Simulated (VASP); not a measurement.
# HfS2 in VASP: single point with PBE+D3(BJ)

Aim: the single point of HfS2 with PBE+D3(BJ).

All numbers are computed with VASP 6.6.1; they aren't measurements. Logs are shortened: lines on timing, memory, paths and dates and some standing lists are left out, and cuts for length are marked.

### Step 1. The cell of the first run

The cell holds a slab with vacuum, 3 atoms: a = 3.618 Å, b = 3.618 Å, c = 28.369 Å, α = 90.00°, β = 90.00°, γ = 120.00°.

### Step 2. Single point, PBE+D3(BJ)

INCAR reads:

```
PREC     = Accurate       # precision mode
ENCUT    = 400            # plane-wave cutoff, eV
EDIFF    = 1E-6           # SCF threshold, eV
ISMEAR   = 0              # smearing method
SIGMA    = 0.04           # smearing width, eV
LREAL    = F              # projectors in reciprocal space
LASPH    = T              # aspherical terms in the spheres
NELM     = 120            # most SCF steps
ALGO     = Normal         # electronic algorithm
ISIF     = 2              # what is computed and relaxed
LWAVE    = F              # write WAVECAR
LCHARG   = T              # write CHGCAR
LDIPOL   = T            
IDIPOL   = 3            
DIPOL    = 0.5 0.5 0.699
GGA      = PE             # functional
IVDW     = 12             # dispersion correction
LELF     = T              # ELF
LVHAR    = T            
LVACPOTAV= T            
NBANDS   = 18             # bands
GGA_COMPAT= F            
NELMDL   = -8
```

KPOINTS reads:

```
regular mesh
0
Gamma
  12 12 1
```

POSCAR reads:

```
HfS2
1.0
    3.6178544370      0.0000000000      0.0000000000
   -1.8089272185      3.1331538496      0.0000000000
    0.0000000000      0.0000000000     28.3692385693
S Hf
2 1
Direct
    0.3333333333      0.6666666667      0.6469643549
    0.6666666667      0.3333333333      0.7503456048
    0.0000000000      0.0000000000      0.6995515254
```

Potentials or basis: VASP PAW PBE potentials, release 64 (S, Hf_pv).

The run is started by

```
cat potpaw_PBE.64/S/POTCAR potpaw_PBE.64/Hf_pv/POTCAR > POTCAR
mpirun -np 1 vasp_std > vasp.out
```

OUTCAR:

```text
PREC = Accurate
   ENCUT = 400
   EDIFF = 1E-6
   ISMEAR = 0
   LREAL = F
   LASPH = T
   NELM = 120
   ISIF = 2
   GGA = PE
   IVDW = 12
   NELMDL = -8
 IVDW          = 12

 ion  position               nearest neighbor table
   1  0.333  0.667  0.647-   3 2.57   3 2.57   3 2.57
   2  0.667  0.333  0.750-   3 2.54   3 2.54   3 2.54
   3  0.000  0.000  0.700-   2 2.54   2 2.54   2 2.54   1 2.57   1 2.57   1 2.57

  LATTYP: Found a hexagonal cell.
 ALAT       =     3.6178544370
 C/A-ratio  =     7.8414538405

  Lattice vectors:

 A1 = (   3.6178544370,   0.0000000000,   0.0000000000)
 A2 = (  -1.8089272185,   3.1331538496,   0.0000000000)
 A3 = (   0.0000000000,   0.0000000000,  28.3692385693)

Analysis of symmetry for initial positions (statically):
=====================================================================
 Subroutine PRICEL returns:
 Original cell was already a primitive cell.

 Routine SETGRP: Setting up the symmetry group for a
 hexagonal supercell.

 Subroutine GETGRP returns: Found  6 space group operations
 (whereof  6 operations were pure point group operations)
 out of a pool of 24 trial point group operations.

The static configuration has the point symmetry C_3v.

Analysis of symmetry for dynamics (positions and initial velocities):
=====================================================================
 Subroutine PRICEL returns:
 Original cell was already a primitive cell.

 Routine SETGRP: Setting up the symmetry group for a
 hexagonal supercell.

 Subroutine GETGRP returns: Found  6 space group operations
 (whereof  6 operations were pure point group operations)
 out of a pool of 24 trial point group operations.

The dynamic configuration has the point symmetry C_3v.

 Subroutine INISYM returns: Found  6 space group operations
 (whereof  6 operations are pure point group operations),
 and found     1 'primitive' translations

----------------------------------------------------------------------------------------

                                     Primitive cell

  volume of cell :     321.5737

  direct lattice vectors                    reciprocal lattice vectors
     3.617854437  0.000000000  0.000000000     0.276406919  0.159583609  0.000000000
    -1.808927219  3.133153850  0.000000000     0.000000000  0.319167219  0.000000000
     0.000000000  0.000000000 28.369238569     0.000000000  0.000000000  0.035249448

  length of vectors
     3.617854437  3.617854437 28.369238569     0.319167219  0.319167219  0.035249448

  position of ions in fractional coordinates (direct lattice)
     0.333333333  0.666666667  0.646964355
     0.666666667  0.333333333  0.750345605
     0.000000000  0.000000000  0.699551525

  ion indices of the primitive-cell ions
   primitive index   ion index
                 1           1
                 2           2
                 3           3

----------------------------------------------------------------------------------------

 KPOINTS: regular mesh

Automatic generation of k-mesh.
 Grid dimensions read from file:
 generate k-points for:   12   12    1

 Generating k-lattice:

  Cartesian coordinates                     Fractional coordinates (reciprocal lattice)
     0.023033910  0.013298634  0.000000000     0.083333333  0.000000000  0.000000000
     0.000000000  0.026597268  0.000000000     0.000000000  0.083333333  0.000000000
     0.000000000  0.000000000  0.035249448     0.000000000  0.000000000  1.000000000

  Length of vectors
     0.026597268  0.026597268  0.035249448

  Shift w.r.t. Gamma in fractional coordinates (k-lattice)
     0.000000000  0.000000000  0.000000000

 Subroutine IBZKPT returns following result:
 ===========================================

 Found     19 irreducible k-points:

 Following reciprocal coordinates:
            Coordinates               Weight
  0.000000  0.000000  0.000000      1.000000
  0.083333  0.000000  0.000000      6.000000
  0.166667  0.000000  0.000000      6.000000
  0.250000  0.000000  0.000000      6.000000
  0.333333  0.000000  0.000000      6.000000
  0.416667 -0.000000  0.000000      6.000000
[... 11 lines left out ...]
  0.333333  0.250000  0.000000     12.000000
  0.333333  0.333333  0.000000      2.000000
   k-points           NKPTS =     19   k-points in BZ     NKDIM =     19   number of bands    NBANDS=     18
   number of dos      NEDOS =    301   number of ions     NIONS =      3
   total plane-waves  NPLWV = 110592
   dimension x,y,z NGX =    24 NGY =   24 NGZ =  192
   dimension x,y,z NGXF=    48 NGYF=   48 NGZF=  384
   ions per type =               2   1
   NGX,Y,Z   is equivalent  to a cutoff of  11.03, 11.03, 11.25 a.u.
   NGXF,Y,Z  is equivalent  to a cutoff of  22.06, 22.06, 22.50 a.u.
 SYSTEM =  unknown system
   PREC   = accura    normal or accurate (medium, high low for compatibility)
   ISTART =      0    job   : 0-new  1-cont  2-samecut
   ICHARG =      2    charge: 1-file 2-atom 10-const
   ISPIN  =      1    spin polarized calculation?
   LNONCOLLINEAR =      F non collinear calculations
   LSORBIT =      F    spin-orbit coupling
   LASPH  =      T    aspherical Exc in radial PAW
   ENCUT  =  400.0 eV  29.40 Ry    5.42 a.u.   5.90  5.90 46.26*2*pi/ulx,y,z
   NELM   =    120;   NELMIN=  2; NELMDL= -8     # of ELM steps
   EDIFF  = 0.1E-05   stopping-criterion for ELM
   LREAL  =      F    real-space projection
   EDIFFG = 0.1E-04   stopping-criterion for IOM
   NSW    =      0    number of steps for IOM
   IBRION =     -1    ionic relax: 0-MD 1-quasi-New 2-CG
   NFREE  =      0    steps in history (QN), initial steepest desc. (CG)
   ISIF   =      2    stress and relaxation
   ISYM   =      2    0-nonsym 1-usesym 2-fastsym
   POTIM  = 0.5000    time-step for ionic-motion
   TEBEG  =    0.0;   TEEND  =   0.0 temperature during run
   PSTRESS=    0.0 pullay stress
   NELECT =      22.0000    total number of electrons
   NUPDOWN=      -1.0000    fix difference up-down
   EMIN   =  10.00;   EMAX   =-10.00  energy-range for DOS
   EFERMI =   0.00;   METHOD = LEGACY
   ISMEAR =     0;   SIGMA  =   0.04  broadening in eV -4-tet -1-fermi 0-gaus
   EFERMI_NEDOS =   21; number of points for ismear=-14 and -15
   IALGO  =     38    algorithm
   IMIX   =      4    mixing-type and parameters
     AMIX     =   0.40;   BMIX     =  1.00
     AMIX_MAG =   1.60;   BMIX_MAG =  1.00
  volume/ion in A,a.u.               =     107.19       723.36
  Fermi-wavevector in a.u.,A,eV,Ry     =   0.669559  1.265283  6.099619  0.448309
  Thomas-Fermi vector in A             =   1.744811
   LORBIT       =      0    0 simple, 1 ext, 2 COOP (PROOUT), +10 PAW based schemes
   GGA     = PE    functional components
   LHFCALC =     F    Hartree Fock is set to
   AEXX    =    0.0000 exact exchange contribution
   IVDW    =    12    specifies the selected vdW correction
   LEPSILON=     F    determine dielectric tensor
   LRPA    =     F    only Hartree local field effects (RPA)
 non-spin polarized calculation
 Gauss-broadening in eV      SIGMA  =   0.04
  energy-cutoff  :      400.00
  volume of cell :      321.57
 maximum number of plane-waves:      5868
 NGX is ok and might be reduce to    24
   NGX = 11   NGY = 11   NGZ = 93

 number of electron      22.0000005 magnetization

 dipolmoment           0.000000      0.000000     -0.010467 electrons x Angstroem

 Free energy of the ion-electron system (eV)
  ---------------------------------------------------
  ext. energy  EPLUGINS =         0.00000000
  ---------------------------------------------------
  free energy    TOTEN  =       -22.91201270 eV

  energy without entropy =      -22.91201270  energy(sigma->0) =      -22.91201270

 E-fermi :  -4.1600     XC(G=0):  -2.3685

 val. band max:       -4.3441731491   @ k =   0.0000   0.0000   0.0000
 cond. band min:      -3.1580914357   @ k =   0.5000   0.0000   0.0000
 fundamental gap:      1.1860817134
 Fermi energy:        -4.1600351767

 k-point     1 :       0.0000    0.0000    0.0000
  band No.  band energies     occupation
      1     -35.0297      2.00000
      2     -34.9212      2.00000
      3     -34.9212      2.00000
      4     -17.1907      2.00000
      5     -15.8207      2.00000
      6      -8.4768      2.00000
[... 10 lines left out ...]
     17       1.2991      0.00000
     18       1.5976      0.00000

 k-point     2 :       0.0833    0.0000    0.0000
  band No.  band energies     occupation
      1     -35.0272      2.00000
      2     -34.9345      2.00000
      3     -34.9242      2.00000
      4     -17.1108      2.00000
      5     -15.8235      2.00000
      6      -8.3864      2.00000
[... 10 lines left out ...]
     17       1.2607      0.00000
     18       1.7607      0.00000

 k-point     3 :       0.1667    0.0000    0.0000
  band No.  band energies     occupation
      1     -35.0202      2.00000
      2     -34.9708      2.00000
      3     -34.9324      2.00000
      4     -16.8865      2.00000
      5     -15.8298      2.00000
      6      -8.1435      2.00000
[... 10 lines left out ...]
     17       1.7707      0.00000
     18       2.1647      0.00000

 k-point     4 :       0.2500    0.0000    0.0000
  band No.  band energies     occupation
      1     -35.0210      2.00000
      2     -35.0094      2.00000
      3     -34.9436      2.00000
      4     -16.5681      2.00000
      5     -15.8288      2.00000
      6      -7.9771      2.00000
[... 270 lines left out ...]
      4     -15.9299      2.00000
      5     -15.7326      2.00000
      6      -8.3312      2.00000
[... 10 lines left out ...]
     17       3.4612      0.00000
     18       3.7171      0.00000

 k-point    18 :       0.3333    0.2500    0.0000
  band No.  band energies     occupation
      1     -35.0807      2.00000
      2     -35.0242      2.00000
      3     -34.9876      2.00000
      4     -15.8729      2.00000
      5     -15.6379      2.00000
      6      -8.4072      2.00000
[... 10 lines left out ...]
     17       3.4434      0.00000
     18       3.9287      0.00000

 k-point    19 :       0.3333    0.3333    0.0000
  band No.  band energies     occupation
      1     -35.0579      2.00000
      2     -35.0551      2.00000
      3     -34.9864      2.00000
      4     -15.8274      2.00000
      5     -15.6297      2.00000
      6      -8.0840      2.00000
[... 10 lines left out ...]
     17       3.5275      0.00000
     18       4.8037      0.00000

------------------------ aborting loop because EDIFF is reached ----------------------------------------

 Edisp (eV)   -0.68388

 E8    (eV) :    -0.3140

  FORCE on cell =-STRESS in cart. coord.  units (eV):
  Direction    XX          YY          ZZ          XY          YZ          ZX
  --------------------------------------------------------------------------------------
  -------------------------------------------------------------------------------------
  Total      -0.45069    -0.45069    -0.60070    -0.00000    -0.00000    -0.00000
  in kB      -2.24549    -2.24549    -2.99288    -0.00000    -0.00000    -0.00000
  external pressure =       -2.49 kB  Pullay stress =        0.00 kB

 VOLUME and BASIS-vectors are now :
 -----------------------------------------------------------------------------
  energy-cutoff  :      400.00
  volume of cell :      321.57
      direct lattice vectors                 reciprocal lattice vectors
     3.617854437  0.000000000  0.000000000     0.276406919  0.159583609  0.000000000
    -1.808927219  3.133153850  0.000000000     0.000000000  0.319167219  0.000000000
     0.000000000  0.000000000 28.369238569     0.000000000  0.000000000  0.035249448

 POSITION                                       TOTAL-FORCE (eV/Angst)
 -----------------------------------------------------------------------------------
     -0.00000      2.08877     18.35389        -0.000000      0.000000      0.417476
      1.80893      1.04438     21.28673         0.000000     -0.000000      0.033298
      0.00000      0.00000     19.84574         0.000000      0.000000     -0.450774
 -----------------------------------------------------------------------------------
    total drift:                                0.000000      0.000000     -0.000415

  FREE ENERGIE OF THE ION-ELECTRON SYSTEM (eV)
  ---------------------------------------------------
  free  energy   TOTEN  =       -23.5958927329 eV

  energy  without entropy=      -23.5958927329  energy(sigma->0) =      -23.59589273

 vacuum level on the upper side and lower side of the slab         1.902         2.069
```

It took 1.7 min on 1 thread of Intel Xeon (Emerald Rapids), shared host; peak memory 0.33 GiB.

Results:

| Item | Value |
| --- | --- |
| Free energy | -23.5959 eV |
| Largest force | 0.451 eV/Å |
| Band gap on the k mesh | 1.19 eV (least direct gap 2.06 eV) |
| Dispersion energy per atom | -0.228 eV |

Forces in eV/Å, atoms in the order of the input:
```
S    0.000  0.000  0.417
S    0.000  0.000  0.033
Hf   0.000  0.000 -0.451
```

Levels at points of the mesh, in eV from the valence-band top:
| k point | band 9 | band 10 | band 11 | band 12 | band 13 | band 14 |
| --- | --- | --- | --- | --- | --- | --- |
| (0.00, 0.00, 0.00) | -0.96 | 0.00 | 0.00 | 2.06 | 2.06 | 2.72 |
| (0.50, 0.00, 0.00) | -2.35 | -1.34 | -1.03 | 1.19 | 4.16 | 4.27 |

Caveat: spin-orbit coupling is left out, which moves the levels of the heavy elements.
